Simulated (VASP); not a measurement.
Cs2AgSbBr6, 10 atoms in the cell. It takes space group Fm-3m (No. 225, cubic). Conventional cell: a = 11.242 Å, b = 11.242 Å, c = 11.242 Å, α = 90.00°, β = 90.00°, γ = 90.00°. Cs (site symmetry -43m) has 12 Br at 3.97 Å and 4 Ag at 4.87 Å and 4 Sb at 4.87 Å within 5.2 Å. Ag (site symmetry m-3m) has 6 Br at 2.82 Å within 3.7 Å. Sb (site symmetry m-3m) has 6 Br at 2.80 Å within 3.7 Å. Br (site symmetry 4mm) has 1 Sb at 2.80 Å and 1 Ag at 2.82 Å within 3.7 Å. 

* Program: VASP 6.6.1
* Task: single point
* Functional: r2SCAN
* Potentials or basis: VASP PAW PBE potentials, release 64 (Cs_sv, Ag, Sb, Br)
* Cutoff: 520 eV
* k mesh: 4 × 4 × 4
* Occupations: gaussian, width 0.02 eV
* Spin: no spin polarisation
* Dipole correction: no
* Further INCAR settings: ALGO = Normal; EDIFF = 1e-06; NBANDS = 49

Potentials or basis: VASP PAW PBE potentials, release 64 (Cs_sv, Ag, Sb, Br).

The run is started by

```console
$ cat potpaw_PBE.64/Cs_sv/POTCAR potpaw_PBE.64/Ag/POTCAR potpaw_PBE.64/Sb/POTCAR potpaw_PBE.64/Br/POTCAR > POTCAR
$ cp INCAR.step1 INCAR
$ mpirun -np 1 vasp_std > vasp.out
$ cp INCAR.step2 INCAR
$ mpirun -np 1 vasp_std > vasp.out
```

Hardware: 1 thread of Intel(R) Xeon(R) 6975P-C (Granite Rapids), on a shared host.

Task: How long does it take, and how much memory?

Result: Wall time 5.8 min on 1 thread of Intel(R) Xeon(R) 6975P-C (Granite Rapids), with other jobs on the host, peak memory 0.61 GiB. Counts: k points 8.
